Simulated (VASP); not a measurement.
Wanted: the native input for a VASP 6.6.1 run.

```
Task                   : single point
Functional             : RPBE
Dispersion             : D4
Potentials or basis    : VASP PAW PBE potentials, release 64 (Mn_sv, O)
Cutoff                 : 700 eV
k mesh                 : 10 × 10 × 10
Occupations            : gaussian, width 0.05 eV
Spin                   : collinear spin, ferromagnetic start
Starting moments       : [4.78, 0.16] μB
Hubbard terms          : Mn d U = 3.9 eV
Dipole correction      : no
Further INCAR settings : ALGO = Normal; EDIFF = 1e-06; NBANDS = 22
```

The structure of MnO lies in POSCAR:

```
MnO
1.0
    0.0000000000      2.2743095869      2.2743095869
    2.2743095869      0.0000000000      2.2743095869
    2.2743095869      2.2743095869      0.0000000000
Mn O
1 1
Direct
    0.0000000000      0.0000000000      0.0000000000
    0.5000000000      0.5000000000      0.5000000000
```

These files were run (other wordings do the same):

INCAR

```
ALGO     = Normal         # electronic algorithm
EDIFF    = 1E-6           # SCF threshold, eV
ENCUT    = 700            # plane-wave cutoff, eV
GGA      = RP             # functional
GGA_COMPAT= F            
ISIF     = 2              # what is computed and relaxed
ISMEAR   = 0              # smearing method
ISPIN    = 2              # spin polarisation
IVDW     = 13             # dispersion correction
LASPH    = T              # aspherical terms in the spheres
LCHARG   = F              # write CHGCAR
LDAU     = T              # DFT+U
LDAUJ    = 0 0          
LDAUL    = 2 -1           # shell
LDAUPRINT= 1            
LDAUTYPE = 2            
LDAUU    = 3.9 0          # U, eV
LMAXMIX  = 4              # l up to which the mixer works
LORBIT   = 11             # projections on sites
LREAL    = F              # projectors in reciprocal space
LWAVE    = F              # write WAVECAR
MAGMOM   = 4.78 0.16      # initial moments
NBANDS   = 22             # bands
NELM     = 200            # most SCF steps
PREC     = Accurate       # precision mode
SIGMA    = 0.05           # smearing width, eV
```

KPOINTS

```
k-points
0
Gamma
  10 10 10
```

Potentials or basis: VASP PAW PBE potentials, release 64 (Mn_sv, O).

Launch:

```sh
$ cat potpaw_PBE.64/Mn_sv/POTCAR potpaw_PBE.64/O/POTCAR > POTCAR
$ mpirun -np 1 vasp_std > vasp.out
```

Results of the run:

```
Pressure                                              : -5.3 GPa
Band gap on the k mesh                                : 0.11 eV (least direct gap 2.26 eV)
Net moment                                            : 5.00 μB per cell
Site moments                                          : Mn +4.52; O +0.14 μB
Valence electrons inside the program's atomic spheres : Mn 12.86; O 4.99
Dispersion energy per atom                            : -0.640 eV
```

Caveat: the cell stands under tension; the PAW data sets were made with another functional, which shifts forces and pressure a little; a cell with one magnetic atom can't hold antiferromagnetic order, which such compounds often take.

Wall time 88 s on 1 thread of AMD EPYC 7R43 64-Core Processor (Zen 3), on a shared host, peak memory 0.17 GiB.
